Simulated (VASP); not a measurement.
# LaAgS2 (P1) in VASP: notebook, part 2 of 2

VASP 6.6.1. Earlier steps stand in the parts before.

### Step 3. Single point, PBEsol

Contents of INCAR:

```
SYSTEM = LaAgS2
PREC = Accurate ; ENCUT = 520
EDIFF = 1E-6 ; ISMEAR = -1
SIGMA = 0.086 ; LREAL = Auto
LASPH = .TRUE. ; NELM = 100
ALGO = Normal ; ISIF = 2
LWAVE = .FALSE. ; LCHARG = .FALSE.
GGA = PS ; NBANDS = 82
```

Contents of KPOINTS:

```
Automatic mesh
0
G
  2 2 2
  0 0 0
```

Contents of POSCAR:

```
LaAgS2
1.0
    8.2600434278      0.0000000000      0.0000000000
    0.0000000000      8.2600434278      0.0000000000
    0.0000000000      0.0000000000      5.6048983143
Ag S La
4 8 4
Direct
   -0.0077385792     -0.0096728305     -0.0152918028
    0.0181082583      0.4888848388      0.0180128156
    0.4977059789      0.0097162927     -0.0086627798
    0.4928311861      0.5057018206     -0.0146809086
   -0.0168652866     -0.0192323444      0.5073565729
    0.2636333597      0.2156722317      0.0274022813
    0.0180442151      0.5114128076      0.4864289853
    0.2610926951      0.7433666728     -0.0069114546
    0.4920989866     -0.0235320797      0.5387639223
    0.7728645807      0.2388635141     -0.0194981236
    0.4972415746      0.4973084023      0.5035277790
    0.7413077248      0.7671211484      0.0024020061
    0.2405355392      0.2573189861      0.4989334049
    0.2519215569      0.7500073158      0.5082700596
    0.7579076375      0.2488565609      0.4861779549
    0.7421412555      0.7639172911      0.5135229648
```

Potentials or basis: VASP PAW PBE potentials, release 64 (Ag, S, La).

The run is started by

```bash
$ cat potpaw_PBE.64/Ag/POTCAR potpaw_PBE.64/S/POTCAR potpaw_PBE.64/La/POTCAR > POTCAR
$ mpirun -np 1 vasp_std > vasp.out
```

OUTCAR:

```text
SYSTEM = LaAgS2
   PREC = Accurate
   ENCUT = 520
   EDIFF = 1E-6
   ISMEAR = -1
   LREAL = Auto
   LASPH = .TRUE.
   NELM = 100
   ISIF = 2
   GGA = PS

 ion  position               nearest neighbor table
   1  0.992  0.990  0.985-   5 2.68  10 2.74  12 2.78   6 2.92   5 2.93   8 3.02
   2  0.018  0.489  0.018-   7 2.63  10 2.90   8 2.91   7 2.99   6 3.03
   3  0.498  0.010  0.991-   9 2.55   6 2.58  12 2.84   8 2.94  10 2.96   9 3.08
   4  0.493  0.506  0.985-  11 2.70   8 2.74  11 2.91  12 2.98   6 3.06  10 3.20
   5  0.983  0.981  0.507-   1 2.68  16 2.68  15 2.89  14 2.93   1 2.93  13 3.12
   6  0.264  0.216  0.027-   3 2.58  13 2.67   1 2.92  13 2.99   2 3.03   4 3.06
   7  0.018  0.511  0.486-   2 2.63  14 2.76  13 2.79   2 2.99  15 3.05  16 3.09
   8  0.261  0.743  0.993-  14 2.72   4 2.74  14 2.89   2 2.91   3 2.94   1 3.02
   9  0.492  0.976  0.539-   3 2.55  16 2.71  14 2.73   3 3.08  13 3.12  15 3.16
  10  0.773  0.239  0.981-   1 2.74  15 2.77  15 2.84   2 2.90   3 2.96   4 3.20
  11  0.497  0.497  0.504-   4 2.70  13 2.90   4 2.91  14 2.91  15 2.98  16 2.99
  12  0.741  0.767  0.002-  16 2.74   1 2.78   3 2.84  16 2.86   4 2.98
  13  0.241  0.257  0.499-   6 2.67   7 2.79  11 2.90   6 2.99   5 3.12   9 3.12
  14  0.252  0.750  0.508-   8 2.72   9 2.73   7 2.76   8 2.89  11 2.91   5 2.93
  15  0.758  0.249  0.486-  10 2.77  10 2.84   5 2.89  11 2.98   7 3.05   9 3.16
[... 866 lines left out ...]
     80       8.3829      0.00000
 [bands above 80 left out]

------------------------ aborting loop because EDIFF is reached ----------------------------------------

  FORCE on cell =-STRESS in cart. coord.  units (eV):
  Direction    XX          YY          ZZ          XY          YZ          ZX
  --------------------------------------------------------------------------------------
  -------------------------------------------------------------------------------------
  Total       -3.7618619     -4.1855737     -5.6337287      0.5987256      0.4817044      0.0245538
  in kB      -15.7609005    -17.5361066    -23.6033752      2.5084532      2.0181747      0.1028718
  external PRESSURE =     -18.9667941 kB  Pullay stress =       0.0000000 kB

 VOLUME and BASIS-vectors are now :
 -----------------------------------------------------------------------------
  energy-cutoff  :      520.00
  volume of cell :      382.41
      direct lattice vectors                 reciprocal lattice vectors
     8.260043428  0.000000000  0.000000000     0.121064739  0.000000000  0.000000000
     0.000000000  8.260043428  0.000000000     0.000000000  0.121064739  0.000000000
     0.000000000  0.000000000  5.604898314     0.000000000  0.000000000  0.178415369

 POSITION                                       TOTAL-FORCE (eV/Angst)
 -----------------------------------------------------------------------------------
      8.19612      8.18015      5.51919        -0.054083     -0.033358      0.056262
      0.14957      4.03821      0.10096         0.021515      0.034871     -0.051075
      4.11107      0.08026      5.55634         0.195249     -0.208748      0.205139
      4.07081      4.17712      5.52261        -0.056317      0.196664      0.023116
      8.12074      8.10118      2.84368         1.115704      1.200527     -0.168716
      2.17762      1.78146      0.15359        -0.006176     -0.061381     -0.772786
[... 8 lines left out ...]
      6.26035      2.05557      2.72498        -0.596579      0.205632     -0.157420
      6.13012      6.30999      2.87824        -0.010413     -1.441849     -0.262758
 -----------------------------------------------------------------------------------
    total drift:                                0.005877      0.002321     -0.002730

  FREE ENERGIE OF THE ION-ELECTRON SYSTEM (eV)
  ---------------------------------------------------
  free  energy   TOTEN  =       -88.7971373707 eV

  energy  without entropy=      -88.6924528222  energy(sigma->0) =      -88.74479510
```

It took 5.5 min on 1 thread of Intel Xeon 6975P-C (Granite Rapids), shared host; peak memory 0.5 GiB.

What came out:

* Free energy: -88.7971 eV
* Pressure: -1.9 GPa
* Largest force: 1.830 eV/Å
* Band gap on the k mesh: zero (filled and empty bands touch)

Forces on the atoms (eV/Å):
```
Ag  -0.054 -0.033  0.056
Ag   0.022  0.035 -0.051
Ag   0.195 -0.209  0.205
Ag  -0.056  0.197  0.023
S    1.116  1.201 -0.169
S   -0.006 -0.061 -0.773
S   -1.150 -0.632  0.134
S   -0.200 -0.409  0.537
S    0.240  1.732 -0.539
S    0.222  0.293  0.345
S    0.222 -0.260 -0.065
S   -0.069 -0.134  0.442
La   0.420 -0.443  0.705
La  -0.294 -0.040 -0.431
La  -0.597  0.206 -0.157
La  -0.010 -1.442 -0.263
```

Caveat: the k points lie up to 0.56 Å⁻¹ apart; the atoms stand as in a frame of molecular dynamics; semilocal functionals underestimate gaps, and a narrow one can read as zero; the PAW data sets were made with another functional, which shifts forces and pressure a little; spin-orbit coupling is left out, which moves the levels of the heavy elements.
